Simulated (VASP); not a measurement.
# KBr (F-43m) in VASP: notebook

The runs below take KBr through single point, with LDA, PBE.

Program: VASP 6.6.1. These are calculated values, not measurements. Logs are shortened: lines on timing, memory, paths and dates and some standing lists are left out, and cuts for length are marked.

### Step 1. The cell of the first run

Symmetry: F-43m, No. 216, cubic system. Conventional cell: a = 7.377 Å, b = 7.377 Å, c = 7.377 Å, α = 90.00°, β = 90.00°, γ = 90.00°. K (site symmetry -43m) has 4 Br at 3.19 Å within 4.2 Å. Br (site symmetry -43m) has 4 K at 3.19 Å within 4.2 Å.

### Step 2. Single point, LDA

Contents of INCAR:

```
SYSTEM = KBr
PREC     = Accurate       ! precision mode
ENCUT    = 500            ! plane-wave cutoff, eV
EDIFF    = 1E-6           ! SCF threshold, eV
ISMEAR   = 0              ! smearing method
SIGMA    = 0.01           ! smearing width, eV
LREAL    = .FALSE.        ! projectors in reciprocal space
LASPH    = .TRUE.         ! aspherical terms in the spheres
NELM     = 120            ! most SCF steps
ALGO     = Normal         ! electronic algorithm
ISIF     = 2              ! what is computed and relaxed
LWAVE    = .FALSE.        ! write WAVECAR
LCHARG   = .FALSE.        ! write CHGCAR
NBANDS   = 15             ! bands
GGA_COMPAT= .FALSE.
```

Contents of KPOINTS:

```
Automatic mesh
0
G
  2 2 2
  0 0 0
```

Contents of POSCAR:

```
KBr
1.0
    0.0000000000      3.6882992926      3.6882992926
    3.6882992926      0.0000000000      3.6882992926
    3.6882992926      3.6882992926      0.0000000000
K Br
1 1
Direct
    0.0000000000      0.0000000000      0.0000000000
    0.2500000000      0.2500000000      0.2500000000
```

Potentials or basis: VASP PAW LDA potentials, release 64 (K_sv, Br).

Command:

```bash
$ cat potpaw_LDA.64/K_sv/POTCAR potpaw_LDA.64/Br/POTCAR > POTCAR
$ mpirun -np 1 vasp_std > vasp.out
```

OUTCAR:

```text
SYSTEM = KBr
   PREC = Accurate
   ENCUT = 500
   EDIFF = 1E-6
   ISMEAR = 0
   LREAL = .FALSE.
   LASPH = .TRUE.
   NELM = 120
   ISIF = 2

 ion  position               nearest neighbor table
   1  0.000  0.000  0.000-   2 3.19   2 3.19   2 3.19   2 3.19
   2  0.250  0.250  0.250-   1 3.19   1 3.19   1 3.19   1 3.19

  LATTYP: Found a face centered cubic cell.
 ALAT       =     7.3765985852

  Lattice vectors:

 A1 = (   0.0000000000,   3.6882992926,   3.6882992926)
 A2 = (   3.6882992926,   0.0000000000,   3.6882992926)
 A3 = (   3.6882992926,   3.6882992926,   0.0000000000)

Analysis of symmetry for initial positions (statically):
=====================================================================
 Subroutine PRICEL returns:
 Original cell was already a primitive cell.

 Routine SETGRP: Setting up the symmetry group for a
 face centered cubic supercell.

 Subroutine GETGRP returns: Found 24 space group operations
 (whereof 24 operations were pure point group operations)
 out of a pool of 48 trial point group operations.

The static configuration has the point symmetry T_d .

Analysis of symmetry for dynamics (positions and initial velocities):
=====================================================================
 Subroutine PRICEL returns:
 Original cell was already a primitive cell.

 Routine SETGRP: Setting up the symmetry group for a
 face centered cubic supercell.

 Subroutine GETGRP returns: Found 24 space group operations
 (whereof 24 operations were pure point group operations)
 out of a pool of 48 trial point group operations.

The dynamic configuration has the point symmetry T_d .

 Subroutine INISYM returns: Found 24 space group operations
 (whereof 24 operations are pure point group operations),
 and found     1 'primitive' translations

----------------------------------------------------------------------------------------

                                     Primitive cell

  volume of cell :     100.3479

  direct lattice vectors                    reciprocal lattice vectors
     0.000000000  3.688299293  3.688299293    -0.135563836  0.135563836  0.135563836
     3.688299293  0.000000000  3.688299293     0.135563836 -0.135563836  0.135563836
     3.688299293  3.688299293  0.000000000     0.135563836  0.135563836 -0.135563836

  length of vectors
     5.216042882  5.216042882  5.216042882     0.234803451  0.234803451  0.234803451

  position of ions in fractional coordinates (direct lattice)
     0.000000000  0.000000000  0.000000000
     0.250000000  0.250000000  0.250000000

  ion indices of the primitive-cell ions
   primitive index   ion index
                 1           1
                 2           2

----------------------------------------------------------------------------------------

 KPOINTS: Automatic mesh

Automatic generation of k-mesh.
 Grid dimensions read from file:
 generate k-points for:    2    2    2

 Generating k-lattice:

  Cartesian coordinates                     Fractional coordinates (reciprocal lattice)
    -0.067781918  0.067781918  0.067781918     0.500000000  0.000000000  0.000000000
     0.067781918 -0.067781918  0.067781918     0.000000000  0.500000000  0.000000000
     0.067781918  0.067781918 -0.067781918     0.000000000  0.000000000  0.500000000

  Length of vectors
     0.117401726  0.117401726  0.117401726

  Shift w.r.t. Gamma in fractional coordinates (k-lattice)
     0.000000000  0.000000000  0.000000000

 Subroutine IBZKPT returns following result:
 ===========================================

 Found      3 irreducible k-points:

 Following reciprocal coordinates:
            Coordinates               Weight
  0.000000  0.000000  0.000000      1.000000
  0.500000  0.000000  0.000000      4.000000
  0.500000  0.500000  0.000000      3.000000
   k-points           NKPTS =      3   k-points in BZ     NKDIM =      3   number of bands    NBANDS=     15
   number of dos      NEDOS =    301   number of ions     NIONS =      2
   total plane-waves  NPLWV =  64000
   dimension x,y,z NGX =    40 NGY =   40 NGZ =   40
   dimension x,y,z NGXF=    80 NGYF=   80 NGZF=   80
   ions per type =               1   1
   NGX,Y,Z   is equivalent  to a cutoff of  12.75, 12.75, 12.75 a.u.
   NGXF,Y,Z  is equivalent  to a cutoff of  25.50, 25.50, 25.50 a.u.
 SYSTEM =  KBr
   PREC   = accura    normal or accurate (medium, high low for compatibility)
   ISTART =      0    job   : 0-new  1-cont  2-samecut
   ICHARG =      2    charge: 1-file 2-atom 10-const
   ISPIN  =      1    spin polarized calculation?
   LNONCOLLINEAR =      F non collinear calculations
   LSORBIT =      F    spin-orbit coupling
   LASPH  =      T    aspherical Exc in radial PAW
   ENCUT  =  500.0 eV  36.75 Ry    6.06 a.u.   9.51  9.51  9.51*2*pi/ulx,y,z
   NELM   =    120;   NELMIN=  2; NELMDL= -5     # of ELM steps
   EDIFF  = 0.1E-05   stopping-criterion for ELM
   LREAL  =      F    real-space projection
   EDIFFG = 0.1E-04   stopping-criterion for IOM
   NSW    =      0    number of steps for IOM
   IBRION =     -1    ionic relax: 0-MD 1-quasi-New 2-CG
   NFREE  =      0    steps in history (QN), initial steepest desc. (CG)
   ISIF   =      2    stress and relaxation
   ISYM   =      2    0-nonsym 1-usesym 2-fastsym
   POTIM  = 0.5000    time-step for ionic-motion
   TEBEG  =    0.0;   TEEND  =   0.0 temperature during run
   PSTRESS=    0.0 pullay stress
   NELECT =      16.0000    total number of electrons
   NUPDOWN=      -1.0000    fix difference up-down
   EMIN   =  10.00;   EMAX   =-10.00  energy-range for DOS
   EFERMI =   0.00;   METHOD = LEGACY
   ISMEAR =     0;   SIGMA  =   0.01  broadening in eV -4-tet -1-fermi 0-gaus
   EFERMI_NEDOS =   21; number of points for ismear=-14 and -15
   IALGO  =     38    algorithm
   IMIX   =      4    mixing-type and parameters
     AMIX     =   0.40;   BMIX     =  1.00
     AMIX_MAG =   1.60;   BMIX_MAG =  1.00
  volume/ion in A,a.u.               =      50.17       338.59
  Fermi-wavevector in a.u.,A,eV,Ry     =   0.887725  1.677558 10.722159  0.788056
  Thomas-Fermi vector in A             =   2.009061
   LORBIT       =      0    0 simple, 1 ext, 2 COOP (PROOUT), +10 PAW based schemes
   GGA     = CA    functional components
   LHFCALC =     F    Hartree Fock is set to
   AEXX    =    0.0000 exact exchange contribution
   IVDW    =     0    specifies the selected vdW correction
   LEPSILON=     F    determine dielectric tensor
   LRPA    =     F    only Hartree local field effects (RPA)
 non-spin polarized calculation
 Gauss-broadening in eV      SIGMA  =   0.01
  energy-cutoff  :      500.00
  volume of cell :      100.35
 maximum number of plane-waves:      2637
 NGX is ok and might be reduce to    40
   NGX = 19   NGY = 19   NGZ = 19

 number of electron      15.9999997 magnetization

 Free energy of the ion-electron system (eV)
  ---------------------------------------------------
  ext. energy  EPLUGINS =         0.00000000
  ---------------------------------------------------
  free energy    TOTEN  =        -6.43634225 eV

  energy without entropy =       -6.43634225  energy(sigma->0) =       -6.43634225

 E-fermi :  -3.2263     XC(G=0):  -6.3969

 val. band max:       -3.2897873492   @ k =   0.5000   0.0000   0.0000
 cond. band min:       0.6802519940   @ k =   0.0000   0.0000   0.0000
 fundamental gap:      3.9700393433
 Fermi energy:        -3.2262879897

 k-point     1 :       0.0000    0.0000    0.0000
  band No.  band energies     occupation
      1     -30.7501      2.00000
      2     -15.1667      2.00000
      3     -14.4840      2.00000
      4     -14.4840      2.00000
      5     -14.4840      2.00000
      6      -3.3050      2.00000
      7      -3.3050      2.00000
      8      -3.3050      2.00000
      9       0.6803      0.00000
     10       5.1079      0.00000
     11       5.1079      0.00000
     12       6.0955      0.00000
     13       6.0955      0.00000
     14       6.0955      0.00000
     15       6.8080      0.00000

 k-point     2 :       0.5000    0.0000    0.0000
  band No.  band energies     occupation
      1     -30.7485      2.00000
      2     -15.3505      2.00000
      3     -14.4908      2.00000
      4     -14.4908      2.00000
      5     -14.2755      2.00000
      6      -3.7106      2.00000
      7      -3.2898      2.00000
      8      -3.2898      2.00000
      9       2.9466      0.00000
     10       3.4180      0.00000
     11       4.6787      0.00000
     12       4.6787      0.00000
     13       6.1121      0.00000
     14       6.1121      0.00000
     15       6.6291      0.00000

 k-point     3 :       0.5000    0.5000    0.0000
  band No.  band energies     occupation
      1     -30.7480      2.00000
      2     -15.3946      2.00000
      3     -14.5005      2.00000
      4     -14.5005      2.00000
      5     -14.2079      2.00000
      6      -3.7549      2.00000
      7      -3.3068      2.00000
      8      -3.3068      2.00000
      9       2.5097      0.00000
     10       3.6228      0.00000
     11       5.3577      0.00000
     12       5.9581      0.00000
     13       5.9581      0.00000
     14       6.0228      0.00000
     15       6.3669      0.00000

------------------------ aborting loop because EDIFF is reached ----------------------------------------

  FORCE on cell =-STRESS in cart. coord.  units (eV):
  Direction    XX          YY          ZZ          XY          YZ          ZX
  --------------------------------------------------------------------------------------
  -------------------------------------------------------------------------------------
  Total       -0.5376835     -0.5376835     -0.5376835      0.0000000      0.0000000      0.0000000
  in kB       -8.5847736     -8.5847736     -8.5847736      0.0000000      0.0000000      0.0000000
  external PRESSURE =      -8.5847736 kB  Pullay stress =       0.0000000 kB

 VOLUME and BASIS-vectors are now :
 -----------------------------------------------------------------------------
  energy-cutoff  :      500.00
  volume of cell :      100.35
      direct lattice vectors                 reciprocal lattice vectors
     0.000000000  3.688299293  3.688299293    -0.135563836  0.135563836  0.135563836
     3.688299293  0.000000000  3.688299293     0.135563836 -0.135563836  0.135563836
     3.688299293  3.688299293  0.000000000     0.135563836  0.135563836 -0.135563836

 POSITION                                       TOTAL-FORCE (eV/Angst)
 -----------------------------------------------------------------------------------
      0.00000      0.00000      0.00000         0.000000     -0.000000      0.000000
      1.84415      1.84415      1.84415        -0.000000      0.000000     -0.000000
 -----------------------------------------------------------------------------------
    total drift:                               -0.000000     -0.000000     -0.000000

  FREE ENERGIE OF THE ION-ELECTRON SYSTEM (eV)
  ---------------------------------------------------
  free  energy   TOTEN  =        -6.4363422473 eV

  energy  without entropy=       -6.4363422473  energy(sigma->0) =       -6.43634225
```

Wall time 6.2 s (1 thread of Intel Xeon Platinum 8375C at 2.90GHz (Ice Lake), shared host); peak memory 0.18 GiB.

What came out:

| Item | Value |
| --- | --- |
| Free energy | -6.4363 eV |
| Pressure | -0.9 GPa |
| Band gap on the k mesh | 3.97 eV (least direct gap 3.99 eV) |

Caveat: the k points lie up to 0.74 Å⁻¹ apart; the structure was generated, so it needn't be the stable form of KBr.

### Step 3. Single point, PBE

Contents of INCAR:

```
PREC = Accurate
ENCUT = 500
EDIFF = 1E-6
ISMEAR = 0
SIGMA = 0.01
LREAL = F
LASPH = T
NELM = 120
ALGO = Normal
ISIF = 2
LWAVE = F
LCHARG = F
GGA = PE
NBANDS = 15
GGA_COMPAT = F
```

Contents of KPOINTS:

```
Automatic mesh
0
Gamma
  4 4 4
```

POSCAR is that of step 2.

Potentials or basis: VASP PAW PBE potentials, release 64 (K_sv, Br).

Command:

```bash
$ cat potpaw_PBE.64/K_sv/POTCAR potpaw_PBE.64/Br/POTCAR > POTCAR
$ mpirun -np 1 vasp_std > vasp.out
```

Run time: 13 s. Hardware: 1 thread of Intel Xeon Platinum 8375C at 2.90GHz (Ice Lake), shared host; peak memory 0.23 GiB.

The run converged. Its results:

- Free energy: -6.0347 eV
- Pressure: 0.3 GPa
- Band gap on the k mesh: 4.28 eV (least direct gap 4.30 eV)

Levels at points of the mesh, in eV from the valence-band top:
```
           k point  band 6  band 7  band 8  band 9  band 10  band 11
(0.00, 0.00, 0.00)   -0.02   -0.02   -0.02    4.28     8.62     8.62
(0.50, 0.00, 0.00)   -0.39    0.00    0.00    6.53     6.98     8.21
(0.50, 0.50, 0.00)   -0.44   -0.02   -0.02    6.07     7.18     8.93
```

Caveat: the structure was generated, so it needn't be the stable form of KBr. A k mesh can miss the band edges.
